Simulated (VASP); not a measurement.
Si:

```
Si
1.0
    -2.43393    2.43393    1.26088
     2.43393   -2.43393    1.26088
     2.43393    2.43393   -1.26088
Si
2
Direct
  0.00000 0.00000 0.00000
  0.75000 0.25000 0.50000
```

* Program: VASP 6.6.1
* Task: relaxation of cell and atoms
* Functional: PBEsol
* Potentials or basis: VASP PAW PBE potentials, release 64 (Si)
* Cutoff: 600 eV
* k mesh: 24 × 24 × 24
* Occupations: gaussian, width 0.1 eV
* Spin: no spin polarisation

At the start: pressure 0.8 GPa; volume 14.94 Å³/atom.

Q: How do energy, volume and symmetry change on relaxing?

A: Over 6 steps the energy falls by 13.3 meV/atom and the volume is 15.04 Å³/atom (+0.7 %); space group I4_1/amd (No. 141, to 0.1 Å) before and after.

The path:
```tsv
step	energy change (eV)	largest force (eV/Å)	pressure (GPa)	volume (Å³)
1	0.0000	0.0000	0.75	29.88
2	-0.0219	0.0000	-0.54	30.17
3	-0.0254	0.0000	-1.15	30.37
4	-0.0255	0.0000	-1.07	30.34
5	-0.0260	0.0000	0.79	29.87
6	-0.0266	0.0000	-0.02	30.07
```

Final structure:
```
CELL_PARAMETERS angstrom
-2.39348 2.39348 1.31235
2.39348 -2.39348 1.31235
2.39348 2.39348 -1.31235
ATOMIC_POSITIONS crystal
Si 0.00000 0.00000 0.00000
Si 0.75000 0.25000 0.50000
```

Caveat: the PAW data sets were made with another functional, which shifts forces and pressure a little.

The PBEsol cell relaxation behind this (2 atoms in its input) took 7 min (wall time) on one MPI rank of Intel Xeon 6975P-C (Granite Rapids). Launch command: `mpirun -np 1 vasp_std > vasp.out`. The host was shared with other jobs.
